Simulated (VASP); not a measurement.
# CsPbI2Br in VASP: a series of runs

Runs on CsPbI2Br. Level: LDA. Tasks: single point.

All numbers are computed with VASP 6.6.1; they aren't measurements. Logs are shortened: lines on timing, memory, paths and dates and some standing lists are left out, and cuts for length are marked.

**1. The cell of the first run**

It takes space group P4/mmm (No. 123, tetragonal). The conventional cell has a = 6.375 Å, b = 6.375 Å, c = 5.962 Å, α = 90.00°, β = 90.00°, γ = 90.00°. Within 5.7 Å of Cs (site symmetry 4/mmm) lie 8 I at 4.36 Å and 4 Br at 4.51 Å and 8 Pb at 5.40 Å. Pb (site symmetry 4/mmm) has 2 Br at 2.98 Å and 4 I at 3.19 Å within 3.9 Å. I (site symmetry mmm) has 2 Pb at 3.19 Å and 4 Cs at 4.36 Å and 4 Br at 4.36 Å and 4 I at 4.51 Å within 4.6 Å. Within 3.9 Å of Br (site symmetry 4/mmm) lie 2 Pb at 2.98 Å.

**2. Single point, LDA**

INCAR reads:

```
SYSTEM = CsPbI2Br
ALGO = Normal
EDIFF = 1E-7
ENCUT = 520
GGA = CA
ISIF = 2
ISMEAR = 0
LASPH = .True.
LCHARG = .False.
LREAL = .False.
LWAVE = .False.
NBANDS = 30
NELM = 100
PREC = Accurate
SIGMA = 0.01
```

KPOINTS reads:

```
k-points
0
Gamma
  4 4 4
  0 0 0
```

POSCAR reads:

```
CsPbI2Br
1.0
    6.3752960000      0.0000000000      0.0000000000
    0.0000000000      6.3752960000      0.0000000000
    0.0000000000      0.0000000000      5.9622200000
Cs Pb I Br
1 1 2 1
Direct
    0.5000000000      0.5000000000      0.5000000000
    0.0000000000      0.0000000000      0.0000000000
    0.0000000000      0.5000000000      0.0000000000
    0.5000000000      0.0000000000      0.0000000000
    0.0000000000      0.0000000000      0.5000000000
```

Potentials or basis: VASP PAW LDA potentials, release 64 (Cs_sv, Pb_d, I, Br).

Run with:

```sh
$ cat potpaw_LDA.64/Cs_sv/POTCAR potpaw_LDA.64/Pb_d/POTCAR potpaw_LDA.64/I/POTCAR potpaw_LDA.64/Br/POTCAR > POTCAR
$ mpirun -np 1 vasp_std > vasp.out
```

OUTCAR:

```text
SYSTEM = CsPbI2Br
   EDIFF = 1E-7
   ENCUT = 520
   GGA = CA
   ISIF = 2
   ISMEAR = 0
   LASPH = .True.
   LREAL = .False.
   NELM = 100
   PREC = Accurate

 ion  position               nearest neighbor table
   1  0.500  0.500  0.500-
   2  0.000  0.000  0.000-   5 2.98   5 2.98   3 3.19   4 3.19   3 3.19   4 3.19
   3  0.000  0.500  0.000-   2 3.19   2 3.19
   4  0.500  0.000  0.000-   2 3.19   2 3.19
   5  0.000  0.000  0.500-   2 2.98   2 2.98

  LATTYP: Found a simple tetragonal cell.
 ALAT       =     6.3752960000
 C/A-ratio  =     0.9352067731

  Lattice vectors:

 A1 = (   6.3752960000,   0.0000000000,   0.0000000000)
 A2 = (   0.0000000000,   6.3752960000,   0.0000000000)
 A3 = (   0.0000000000,   0.0000000000,   5.9622200000)

Analysis of symmetry for initial positions (statically):
=====================================================================
 Subroutine PRICEL returns:
 Original cell was already a primitive cell.

 Routine SETGRP: Setting up the symmetry group for a
 simple tetragonal supercell.

 Subroutine GETGRP returns: Found 16 space group operations
 (whereof 16 operations were pure point group operations)
 out of a pool of 16 trial point group operations.

The static configuration has the point symmetry D_4h.

Analysis of symmetry for dynamics (positions and initial velocities):
=====================================================================
 Subroutine PRICEL returns:
 Original cell was already a primitive cell.

 Routine SETGRP: Setting up the symmetry group for a
 simple tetragonal supercell.

 Subroutine GETGRP returns: Found 16 space group operations
 (whereof 16 operations were pure point group operations)
 out of a pool of 16 trial point group operations.

The dynamic configuration has the point symmetry D_4h.

 Subroutine INISYM returns: Found 16 space group operations
 (whereof 16 operations are pure point group operations),
 and found     1 'primitive' translations

----------------------------------------------------------------------------------------

                                     Primitive cell

  volume of cell :     242.3308

  direct lattice vectors                    reciprocal lattice vectors
     6.375296000  0.000000000  0.000000000     0.156855462  0.000000000  0.000000000
     0.000000000  6.375296000  0.000000000     0.000000000  0.156855462  0.000000000
[... 85 lines left out ...]
   LREAL  =      F    real-space projection
   EDIFFG = 0.1E-05   stopping-criterion for IOM
   NSW    =      0    number of steps for IOM
   IBRION =     -1    ionic relax: 0-MD 1-quasi-New 2-CG
   NFREE  =      0    steps in history (QN), initial steepest desc. (CG)
   ISIF   =      2    stress and relaxation
   ISYM   =      2    0-nonsym 1-usesym 2-fastsym
   POTIM  = 0.5000    time-step for ionic-motion
   TEBEG  =    0.0;   TEEND  =   0.0 temperature during run
   PSTRESS=    0.0 pullay stress
   NELECT =      44.0000    total number of electrons
   NUPDOWN=      -1.0000    fix difference up-down
   EMIN   =  10.00;   EMAX   =-10.00  energy-range for DOS
   EFERMI =   0.00;   METHOD = LEGACY
   ISMEAR =     0;   SIGMA  =   0.01  broadening in eV -4-tet -1-fermi 0-gaus
   EFERMI_NEDOS =   21; number of points for ismear=-14 and -15
   IALGO  =     38    algorithm
   IMIX   =      4    mixing-type and parameters
     AMIX     =   0.40;   BMIX     =  1.00
     AMIX_MAG =   1.60;   BMIX_MAG =  1.00
  volume/ion in A,a.u.               =      48.47       327.07
  Fermi-wavevector in a.u.,A,eV,Ry     =   0.927021  1.751815 11.692406  0.859368
  Thomas-Fermi vector in A             =   2.053046
   LORBIT       =      0    0 simple, 1 ext, 2 COOP (PROOUT), +10 PAW based schemes
   GGA     = CA    functional components
   LHFCALC =     F    Hartree Fock is set to
   AEXX    =    0.0000 exact exchange contribution
   IVDW    =     0    specifies the selected vdW correction
   LEPSILON=     F    determine dielectric tensor
   LRPA    =     F    only Hartree local field effects (RPA)
 non-spin polarized calculation
 Gauss-broadening in eV      SIGMA  =   0.01
  energy-cutoff  :      520.00
  volume of cell :      242.33
 maximum number of plane-waves:      6558
 NGX is ok and might be reduce to    48
   NGX = 23   NGY = 23   NGZ = 23

 number of electron      43.9999998 magnetization

 Free energy of the ion-electron system (eV)
  ---------------------------------------------------
  ext. energy  EPLUGINS =         0.00000000
  ---------------------------------------------------
  free energy    TOTEN  =       -16.45687166 eV

  energy without entropy =      -16.45687166  energy(sigma->0) =      -16.45687166

 E-fermi :   1.0836     XC(G=0):  -7.7028

 val. band max:        1.0327728708   @ k =   0.5000   0.5000   0.5000
 cond. band min:       2.3605390294   @ k =   0.5000   0.5000   0.5000
 fundamental gap:      1.3277661586
 Fermi energy:         1.0835774759

 k-point     1 :       0.0000    0.0000    0.0000
  band No.  band energies     occupation
      1     -20.2256      2.00000
      2     -15.6287      2.00000
      3     -15.6066      2.00000
      4     -15.5462      2.00000
      5     -15.5301      2.00000
      6     -15.5301      2.00000
[... 583 lines left out ...]
     29       6.0269      0.00000
     30       6.9441      0.00000

------------------------ aborting loop because EDIFF is reached ----------------------------------------

  FORCE on cell =-STRESS in cart. coord.  units (eV):
  Direction    XX          YY          ZZ          XY          YZ          ZX
  --------------------------------------------------------------------------------------
  -------------------------------------------------------------------------------------
  Total       -2.4689415     -2.4689415     -2.7363730      0.0000000      0.0000000      0.0000000
  in kB      -16.3234775    -16.3234775    -18.0916082      0.0000000      0.0000000      0.0000000
  external PRESSURE =     -16.9128544 kB  Pullay stress =       0.0000000 kB

 VOLUME and BASIS-vectors are now :
 -----------------------------------------------------------------------------
  energy-cutoff  :      520.00
  volume of cell :      242.33
      direct lattice vectors                 reciprocal lattice vectors
     6.375296000  0.000000000  0.000000000     0.156855462  0.000000000  0.000000000
     0.000000000  6.375296000  0.000000000     0.000000000  0.156855462  0.000000000
     0.000000000  0.000000000  5.962220000     0.000000000  0.000000000  0.167722761

 POSITION                                       TOTAL-FORCE (eV/Angst)
 -----------------------------------------------------------------------------------
      3.18765      3.18765      2.98111         0.000000      0.000000      0.000000
      0.00000      0.00000      0.00000         0.000000      0.000000      0.000000
      0.00000      3.18765      0.00000         0.000000      0.000000      0.000000
      3.18765      0.00000      0.00000         0.000000      0.000000      0.000000
      0.00000      0.00000      2.98111         0.000000      0.000000      0.000000
 -----------------------------------------------------------------------------------
    total drift:                                0.000000     -0.000000      0.000000

  FREE ENERGIE OF THE ION-ELECTRON SYSTEM (eV)
  ---------------------------------------------------
  free  energy   TOTEN  =       -16.4568716568 eV

  energy  without entropy=      -16.4568716568  energy(sigma->0) =      -16.45687166
```

OSZICAR:

```text
N       E                     dE             d eps       ncg     rms          rms(c)
DAV:   1     0.366121097622E+03    0.36612E+03   -0.17289E+04  1080   0.122E+03
DAV:   2     0.241029655810E+02   -0.34202E+03   -0.33038E+03  1334   0.281E+02
DAV:   3    -0.154242204442E+02   -0.39527E+02   -0.39320E+02  1362   0.104E+02
DAV:   4    -0.169359028803E+02   -0.15117E+01   -0.15097E+01  1510   0.274E+01
DAV:   5    -0.169646887207E+02   -0.28786E-01   -0.28776E-01  1422   0.275E+00    0.356E+00
DAV:   6    -0.165227410132E+02    0.44195E+00   -0.62109E-01  1644   0.622E+00    0.228E+00
DAV:   7    -0.164604669172E+02    0.62274E-01   -0.34628E-01  1490   0.284E+00    0.992E-01
DAV:   8    -0.164581295568E+02    0.23374E-02   -0.48357E-02  1332   0.148E+00    0.202E-01
DAV:   9    -0.164568995679E+02    0.12300E-02   -0.41063E-03  1444   0.442E-01    0.847E-02
DAV:  10    -0.164569079458E+02   -0.83779E-05   -0.11034E-03  1454   0.147E-01    0.526E-02
DAV:  11    -0.164568776475E+02    0.30298E-04   -0.22351E-04  1436   0.853E-02    0.140E-02
DAV:  12    -0.164568738195E+02    0.38279E-05   -0.44543E-05  1364   0.357E-02    0.102E-02
DAV:  13    -0.164568718951E+02    0.19244E-05   -0.14463E-05  1480   0.262E-02    0.327E-03
DAV:  14    -0.164568717701E+02    0.12496E-06   -0.20805E-06  1286   0.632E-03    0.342E-03
DAV:  15    -0.164568716551E+02    0.11502E-06   -0.72426E-07  1426   0.398E-03    0.797E-04
DAV:  16    -0.164568716568E+02   -0.16798E-08   -0.93879E-08   796   0.187E-03
   1 F= -.16456872E+02 E0= -.16456872E+02  d E =-.544046E-15
```

stdout:

```text
POSCAR found type information on POSCAR CsPbI Br
 POSCAR found :  4 types and       5 ions
 scaLAPACK will be used
 LDA part: xc-table for (Slater(with rela. corr.)+CA(PZ))
 , standard interpolation
 POSCAR, INCAR and KPOINTS ok, starting setup
 FFT: planning ... GRIDC
 FFT: planning ... GRID_SOFT
 FFT: planning ... GRID
 WAVECAR not read
 entering main loop
```

Wall time 1.8 min (1 thread of Intel Xeon Platinum 8259CL at 2.50GHz (Skylake/Cascade Lake), shared host); peak memory 0.36 GiB.

Results:

| Quantity | Value |
| --- | --- |
| Free energy | -16.4569 eV |
| Pressure | -1.7 GPa |
| Band gap on the k mesh | 1.33 eV |

Levels at points of the mesh, in eV from the valence-band top:
```
           k point  band 20  band 21  band 22  band 23  band 24  band 25
(0.00, 0.00, 0.00)    -1.27    -1.25    -1.25     2.84     3.82     4.23
(0.50, 0.00, 0.00)    -1.45    -1.34    -0.93     2.14     4.17     4.71
(0.50, 0.50, 0.00)    -1.40    -0.84    -0.50     1.79     1.79     4.66
(0.00, 0.00, 0.50)    -1.33    -1.33    -1.16     2.41     4.63     4.64
(0.50, 0.00, 0.50)    -1.62    -0.99    -0.49     1.76     2.00     4.71
(0.50, 0.50, 0.50)    -0.96    -0.82     0.00     1.33     1.33     1.48
```

Caveat: spin-orbit coupling is left out, which moves the levels of the heavy elements.

**3. Single point, LDA**

INCAR reads:

```
  PREC = Accurate
  ENCUT = 520
  EDIFF = 1E-6
  ISMEAR = 0
  SIGMA = 0.01
  LREAL = False
  LASPH = True
  NELM = 60
  ALGO = Normal
  ISIF = 2
  LWAVE = False
  LCHARG = True
  GGA = CA
  LELF = True
  LVHAR = True
  NBANDS = 30
```

KPOINTS reads:

```
regular mesh
0
Gamma
  4 4 4
```

POSCAR, as its differences from that of step 2:

```diff
@@ -8,3 +8,3 @@
 Direct
-    0.5000000000      0.5000000000      0.5000000000
+    0.5031371092      0.5000000000      0.5000000000
     0.0000000000      0.0000000000      0.0000000000
```

Potentials or basis: VASP PAW LDA potentials, release 64 (Cs_sv, Pb_d, I, Br).

Run with:

```sh
$ cat potpaw_LDA.64/Cs_sv/POTCAR potpaw_LDA.64/Pb_d/POTCAR potpaw_LDA.64/I/POTCAR potpaw_LDA.64/Br/POTCAR > POTCAR
$ mpirun -np 1 vasp_std > vasp.out
```

OUTCAR:

```text
PREC = Accurate
   ENCUT = 520
   EDIFF = 1E-6
   ISMEAR = 0
   LREAL = False
   LASPH = True
   NELM = 60
   ISIF = 2
   GGA = CA

 ion  position               nearest neighbor table
   1  0.503  0.500  0.500-
   2  0.000  0.000  0.000-   5 2.98   5 2.98   3 3.19   4 3.19   3 3.19   4 3.19
   3  0.000  0.500  0.000-   2 3.19   2 3.19
   4  0.500  0.000  0.000-   2 3.19   2 3.19
   5  0.000  0.000  0.500-   2 2.98   2 2.98

  LATTYP: Found a simple tetragonal cell.
 ALAT       =     6.3752960000
 C/A-ratio  =     0.9352067731

  Lattice vectors:

 A1 = (   6.3752960000,   0.0000000000,   0.0000000000)
 A2 = (   0.0000000000,   6.3752960000,   0.0000000000)
 A3 = (   0.0000000000,   0.0000000000,   5.9622200000)

Analysis of symmetry for initial positions (statically):
=====================================================================
 Subroutine PRICEL returns:
 Original cell was already a primitive cell.

 Routine SETGRP: Setting up the symmetry group for a
 simple tetragonal supercell.

 Subroutine GETGRP returns: Found  4 space group operations
[... 171 lines left out ...]
 E-fermi :   1.0950     XC(G=0):  -7.7027

 val. band max:        1.0326499308   @ k =   0.5000   0.5000   0.5000
 cond. band min:       2.3605880497   @ k =   0.5000   0.5000   0.5000
 fundamental gap:      1.3279381189
 Fermi energy:         1.0950210068

 k-point     1 :       0.0000    0.0000    0.0000
  band No.  band energies     occupation
      1     -20.2254      2.00000
      2     -15.6284      2.00000
      3     -15.6062      2.00000
      4     -15.5459      2.00000
      5     -15.5298      2.00000
      6     -15.5297      2.00000
[... 781 lines left out ...]
     29       6.6067      0.00000
     30       6.6949      0.00000

 [... further k-points ...]

------------------------ aborting loop because EDIFF is reached ----------------------------------------

  FORCE on cell =-STRESS in cart. coord.  units (eV):
  Direction    XX          YY          ZZ          XY          YZ          ZX
  --------------------------------------------------------------------------------------
  -------------------------------------------------------------------------------------
  Total       -2.4699254     -2.4699056     -2.7385265      0.0000000      0.0000000      0.0000000
  in kB      -16.3299823    -16.3298515    -18.1058464      0.0000000      0.0000000      0.0000000
  external PRESSURE =     -16.9218934 kB  Pullay stress =       0.0000000 kB

 VOLUME and BASIS-vectors are now :
 -----------------------------------------------------------------------------
  energy-cutoff  :      520.00
  volume of cell :      242.33
      direct lattice vectors                 reciprocal lattice vectors
     6.375296000  0.000000000  0.000000000     0.156855462  0.000000000  0.000000000
     0.000000000  6.375296000  0.000000000     0.000000000  0.156855462  0.000000000
     0.000000000  0.000000000  5.962220000     0.000000000  0.000000000  0.167722761

 POSITION                                       TOTAL-FORCE (eV/Angst)
 -----------------------------------------------------------------------------------
      3.20765      3.18765      2.98111         0.004286      0.000000      0.000000
      0.00000      0.00000      0.00000         0.001256      0.000000      0.000000
      0.00000      3.18765      0.00000        -0.002790      0.000000      0.000000
      3.18765      0.00000      0.00000         0.001749      0.000000      0.000000
      0.00000      0.00000      2.98111        -0.004501      0.000000      0.000000
 -----------------------------------------------------------------------------------
    total drift:                                0.000063      0.000000      0.000000

  FREE ENERGIE OF THE ION-ELECTRON SYSTEM (eV)
  ---------------------------------------------------
  free  energy   TOTEN  =       -16.4569154181 eV

  energy  without entropy=      -16.4569154181  energy(sigma->0) =      -16.45691542
```

It took 2.5 min on 1 thread of Intel Xeon Platinum 8259CL at 2.50GHz (Skylake/Cascade Lake), shared host; peak memory 0.41 GiB.

Results:

```
Free energy            : -16.4569 eV
Pressure               : -1.7 GPa
Largest force          : 0.005 eV/Å
Band gap on the k mesh : 1.33 eV
```

Forces in eV/Å, atoms in the order of the input:
```
Cs   0.004  0.000  0.000
Pb   0.001  0.000  0.000
I   -0.003  0.000  0.000
I    0.002  0.000  0.000
Br  -0.005  0.000  0.000
```

Caveat: spin-orbit coupling is left out, which moves the levels of the heavy elements.
